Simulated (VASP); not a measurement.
Here is a VASP 6.6.1 calculation.

INCAR

```
PREC = Accurate
ENCUT = 500
EDIFF = 1E-6
ISMEAR = 0
SIGMA = 0.01
LREAL = False
LASPH = True
NELM = 120
ALGO = Normal
ISIF = 2
LWAVE = False
LCHARG = False
GGA = PE
NBANDS = 14
GGA_COMPAT = False
```

The input KPOINTS:

```
regular mesh
0
Gamma
  6 6 6
```

The input POSCAR:

```
NaCl
1.0
    0.0000000000      2.8100000000      2.8100000000
    2.8100000000      0.0000000000      2.8100000000
    2.8100000000      2.8100000000      0.0000000000
Na Cl
1 1
Direct
    0.0000000000      0.0000000000      0.0000000000
    0.5000000000      0.5000000000      0.5000000000
```

Potentials or basis: VASP PAW PBE potentials, release 64 (Na_pv, Cl).

Run with:

```console
$ cat potpaw_PBE.64/Na_pv/POTCAR potpaw_PBE.64/Cl/POTCAR > POTCAR
$ mpirun -np 1 vasp_std > vasp.out
```

Q: What does it give for the band gap on the k mesh?

A: 5.15 eV.

Q: What does it give for the pressure?

A: 1.0 GPa.

PBE gaps usually lie below the measured ones, often by a third to a half.

Cost: the PBE single point behind this (2 atoms in its input) took 12 s of wall time on one MPI rank of Intel Xeon (Emerald Rapids). The host was shared, so the time is rough.
